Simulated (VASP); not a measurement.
# MoS2 (R-3m) in VASP: notebook, part 2 of 2

VASP 6.6.1.

### 3 Single point, LDA

This run uses another cell than the first one, of 19.88 Å³/atom.

The input, INCAR:

```
SYSTEM = MoS2
ALGO = Normal
EDIFF = 1E-7
ENCUT = 520
ISIF = 2
ISMEAR = -1
LASPH = .TRUE.
LCHARG = .FALSE.
LREAL = .FALSE.
LWAVE = .FALSE.
NBANDS = 20
NELM = 60
PREC = Accurate
SIGMA = 0.1
```

The input, KPOINTS:

```
k-points
0
G
  11 11 11
  0 0 0
```

The input, POSCAR:

```
MoS2
1.0
    1.6465398797      0.9506303967      6.3504171711
   -1.6465398797      0.9506303967      6.3504171711
    0.0000000000     -1.9012607934      6.3504171711
Mo S
1 2
Direct
    0.0000000000      0.0000000000      0.0000000000
    0.7500000000      0.7500000000      0.7500000000
    0.2500000000      0.2500000000      0.2500000000
```

Potentials or basis: VASP PAW LDA potentials, release 64 (Mo_sv, S).

The run is started by

```sh
$ cat potpaw_LDA.64/Mo_sv/POTCAR potpaw_LDA.64/S/POTCAR > POTCAR
$ mpirun -np 1 vasp_std > vasp.out
```

OUTCAR:

```text
SYSTEM = MoS2
   EDIFF = 1E-7
   ENCUT = 520
   ISIF = 2
   ISMEAR = -1
   LASPH = .TRUE.
   LREAL = .FALSE.
   NELM = 60
   PREC = Accurate

 ion  position               nearest neighbor table
   1  0.000  0.000  0.000-   2 2.48   2 2.48   3 2.48   3 2.48   2 2.48   3 2.48
   2  0.750  0.750  0.750-   1 2.48   1 2.48   1 2.48
   3  0.250  0.250  0.250-   1 2.48   1 2.48   1 2.48

  LATTYP: Found a trigonal (rhomboedric) cell.
 ALAT       =     6.6289207246
 COS(alpha) =     0.8766074458

  Lattice vectors:

 A1 = (   1.6465398797,   0.9506303967,   6.3504171711)
 A2 = (  -1.6465398797,   0.9506303967,   6.3504171711)
 A3 = (   0.0000000000,  -1.9012607934,   6.3504171711)

Analysis of symmetry for initial positions (statically):
=====================================================================
 Subroutine PRICEL returns:
 Original cell was already a primitive cell.

 Routine SETGRP: Setting up the symmetry group for a
 trigonal (rhombohedral) supercell.

 Subroutine GETGRP returns: Found 12 space group operations
 (whereof 12 operations were pure point group operations)
 out of a pool of 12 trial point group operations.

The static configuration has the point symmetry D_3d.

Analysis of symmetry for dynamics (positions and initial velocities):
=====================================================================
 Subroutine PRICEL returns:
 Original cell was already a primitive cell.

 Routine SETGRP: Setting up the symmetry group for a
 trigonal (rhombohedral) supercell.

 Subroutine GETGRP returns: Found 12 space group operations
 (whereof 12 operations were pure point group operations)
 out of a pool of 12 trial point group operations.

The dynamic configuration has the point symmetry D_3d.

 Subroutine INISYM returns: Found 12 space group operations
 (whereof 12 operations are pure point group operations),
 and found     1 'primitive' translations

----------------------------------------------------------------------------------------

                                     Primitive cell

  volume of cell :      59.6400

  direct lattice vectors                    reciprocal lattice vectors
     1.646539880  0.950630397  6.350417171     0.303667106  0.175322257  0.052489990
    -1.646539880  0.950630397  6.350417171    -0.303667106  0.175322257  0.052489990
     0.000000000 -1.901260793  6.350417171     0.000000000 -0.350644514  0.052489990

  length of vectors
     6.628920725  6.628920725  6.628920791     0.354551553  0.354551553  0.354551511

  position of ions in fractional coordinates (direct lattice)
     0.000000000  0.000000000  0.000000000
     0.750000000  0.750000000  0.750000000
     0.250000000  0.250000000  0.250000000

  ion indices of the primitive-cell ions
   primitive index   ion index
                 1           1
                 2           2
                 3           3

----------------------------------------------------------------------------------------

 KPOINTS: k-points

Automatic generation of k-mesh.
 Grid dimensions read from file:
 generate k-points for:   11   11   11

 Generating k-lattice:

  Cartesian coordinates                     Fractional coordinates (reciprocal lattice)
     0.027606101  0.015938387  0.004771817     0.090909091  0.000000000  0.000000000
    -0.027606101  0.015938387  0.004771817     0.000000000  0.090909091  0.000000000
     0.000000000 -0.031876774  0.004771817     0.000000000  0.000000000  0.090909091

  Length of vectors
     0.032231959  0.032231959  0.032231956

  Shift w.r.t. Gamma in fractional coordinates (k-lattice)
     0.000000000  0.000000000  0.000000000

 Subroutine IBZKPT returns following result:
 ===========================================

 Found    146 irreducible k-points:

 Following reciprocal coordinates:
            Coordinates               Weight
  0.000000  0.000000  0.000000      1.000000
  0.090909  0.000000 -0.000000      6.000000
  0.181818 -0.000000  0.000000      6.000000
  0.272727 -0.000000  0.000000      6.000000
  0.363636 -0.000000  0.000000      6.000000
  0.454545  0.000000  0.000000      6.000000
[... 16 lines left out ...]
 -0.272727  0.181818  0.000000     12.000000
 -0.181818  0.181818  0.000000      6.000000
 [... further k-points ...]
   k-points           NKPTS =    146   k-points in BZ     NKDIM =    146   number of bands    NBANDS=     20
   number of dos      NEDOS =    301   number of ions     NIONS =      3
   total plane-waves  NPLWV = 125000
   dimension x,y,z NGX =    50 NGY =   50 NGZ =   50
   dimension x,y,z NGXF=   100 NGYF=  100 NGZF=  100
   ions per type =               1   2
   NGX,Y,Z   is equivalent  to a cutoff of  12.54, 12.54, 12.54 a.u.
   NGXF,Y,Z  is equivalent  to a cutoff of  25.08, 25.08, 25.08 a.u.
 SYSTEM =  MoS2
   PREC   = accura    normal or accurate (medium, high low for compatibility)
   ISTART =      0    job   : 0-new  1-cont  2-samecut
   ICHARG =      2    charge: 1-file 2-atom 10-const
   ISPIN  =      1    spin polarized calculation?
   LNONCOLLINEAR =      F non collinear calculations
   LSORBIT =      F    spin-orbit coupling
   LASPH  =      T    aspherical Exc in radial PAW
   ENCUT  =  520.0 eV  38.22 Ry    6.18 a.u.  12.33 12.33 12.33*2*pi/ulx,y,z
   NELM   =     60;   NELMIN=  2; NELMDL= -5     # of ELM steps
   EDIFF  = 0.1E-06   stopping-criterion for ELM
   LREAL  =      F    real-space projection
   EDIFFG = 0.1E-05   stopping-criterion for IOM
   NSW    =      0    number of steps for IOM
   IBRION =     -1    ionic relax: 0-MD 1-quasi-New 2-CG
   NFREE  =      0    steps in history (QN), initial steepest desc. (CG)
   ISIF   =      2    stress and relaxation
   ISYM   =      2    0-nonsym 1-usesym 2-fastsym
   POTIM  = 0.5000    time-step for ionic-motion
   TEBEG  =    0.0;   TEEND  =   0.0 temperature during run
   PSTRESS=    0.0 pullay stress
   NELECT =      26.0000    total number of electrons
   NUPDOWN=      -1.0000    fix difference up-down
   EMIN   =  10.00;   EMAX   =-10.00  energy-range for DOS
   EFERMI =   0.00;   METHOD = LEGACY
   ISMEAR =    -1;   SIGMA  =   0.10  broadening in eV -4-tet -1-fermi 0-gaus
   EFERMI_NEDOS =   21; number of points for ismear=-14 and -15
   IALGO  =     38    algorithm
   IMIX   =      4    mixing-type and parameters
     AMIX     =   0.40;   BMIX     =  1.00
     AMIX_MAG =   1.60;   BMIX_MAG =  1.00
  volume/ion in A,a.u.               =      19.88       134.16
  Fermi-wavevector in a.u.,A,eV,Ry     =   1.241329  2.345771 20.965175  1.540897
  Thomas-Fermi vector in A             =   2.375731
   LORBIT       =      0    0 simple, 1 ext, 2 COOP (PROOUT), +10 PAW based schemes
   GGA     = CA    functional components
   LHFCALC =     F    Hartree Fock is set to
   AEXX    =    0.0000 exact exchange contribution
   IVDW    =     0    specifies the selected vdW correction
   LEPSILON=     F    determine dielectric tensor
   LRPA    =     F    only Hartree local field effects (RPA)
 non-spin polarized calculation
  energy-cutoff  :      520.00
  volume of cell :       59.64
 maximum number of plane-waves:      1628
 NGX is ok and might be reduce to    50

 number of electron      25.9999999 magnetization

 Free energy of the ion-electron system (eV)
  ---------------------------------------------------
  ext. energy  EPLUGINS =         0.00000000
  ---------------------------------------------------
  free energy    TOTEN  =       -23.35605976 eV

  energy without entropy =      -23.30744252  energy(sigma->0) =      -23.33175114

 E-fermi :   6.1494     XC(G=0): -10.5948

 val. band max:        6.1369720642   @ k =  -0.4545   0.3636   0.1818
 cond. band min:       6.1511705962   @ k =   0.1818   0.0909   0.0909
 fundamental gap:      0.0141985320
 Fermi energy:         6.1494261589

 k-point     1 :       0.0000    0.0000    0.0000
  band No.  band energies     occupation
      1     -55.2853      2.00000
      2     -29.4712      2.00000
      3     -29.4712      2.00000
      4     -29.4648      2.00000
      5      -8.1853      2.00000
      6      -6.8663      2.00000
[... 12 lines left out ...]
     19      12.1494      0.00000
[... 513 lines left out ...]
      4     -29.4297      2.00000
      5      -7.0447      2.00000
      6      -6.5908      2.00000
[... 12 lines left out ...]
     19      14.3261      0.00000
     20      14.7293      0.00000

 [... further k-points ...]

------------------------ aborting loop because EDIFF is reached ----------------------------------------

  FORCE on cell =-STRESS in cart. coord.  units (eV):
  Direction    XX          YY          ZZ          XY          YZ          ZX
  --------------------------------------------------------------------------------------
  -------------------------------------------------------------------------------------
  Total       -5.1520752     -5.1520769     -4.4431091      0.0000000     -0.0000000      0.0000000
  in kB     -138.4061282   -138.4061730   -119.3603557      0.0000000     -0.0000000      0.0000000
  external PRESSURE =    -132.0575523 kB  Pullay stress =       0.0000000 kB

 VOLUME and BASIS-vectors are now :
 -----------------------------------------------------------------------------
  energy-cutoff  :      520.00
  volume of cell :       59.64
      direct lattice vectors                 reciprocal lattice vectors
     1.646539880  0.950630397  6.350417171     0.303667106  0.175322257  0.052489990
    -1.646539880  0.950630397  6.350417171    -0.303667106  0.175322257  0.052489990
     0.000000000 -1.901260793  6.350417171     0.000000000 -0.350644514  0.052489990

 POSITION                                       TOTAL-FORCE (eV/Angst)
 -----------------------------------------------------------------------------------
      0.00000      0.00000      0.00000         0.000000      0.000000     -0.000000
      0.00000      0.00000     14.28844         0.000000     -0.000000     -1.118788
      0.00000      0.00000      4.76281         0.000000      0.000000      1.118788
 -----------------------------------------------------------------------------------
    total drift:                               -0.000000     -0.000000     -0.000000

  FREE ENERGIE OF THE ION-ELECTRON SYSTEM (eV)
  ---------------------------------------------------
  free  energy   TOTEN  =       -23.3560597578 eV

  energy  without entropy=      -23.3074425165  energy(sigma->0) =      -23.33175114
```

Wall time 12 min (1 thread of AMD EPYC 7R43 (Zen 3), shared host); peak memory 0.36 GiB.

Results:

```
Free energy            : -23.3561 eV
Pressure               : -13.2 GPa
Largest force          : 1.119 eV/Å
Band gap on the k mesh : zero (bands 13 and 14 overlap by 0.57 eV)
```

Forces on the atoms (eV/Å):
```
Mo   0.000  0.000  0.000
S    0.000  0.000 -1.119
S    0.000  0.000  1.119
```

Levels at points of the mesh, in eV from the Fermi level:
```csv
k point,band 9,band 10,band 11,band 12,band 13,band 14,band 15,band 16,band 17,band 18
"(0.00, 0.00, 0.00)",-3.68,-1.60,-0.97,-0.83,-0.83,-0.27,-0.27,2.96,2.96,5.57
```

Caveat: the cell stands under tension; forces of over 1 eV/Å act on the atoms, so gaps and moduli don't describe the material at rest.

The gap in the log of VASP goes by the Fermi energy; the results here count the filled bands.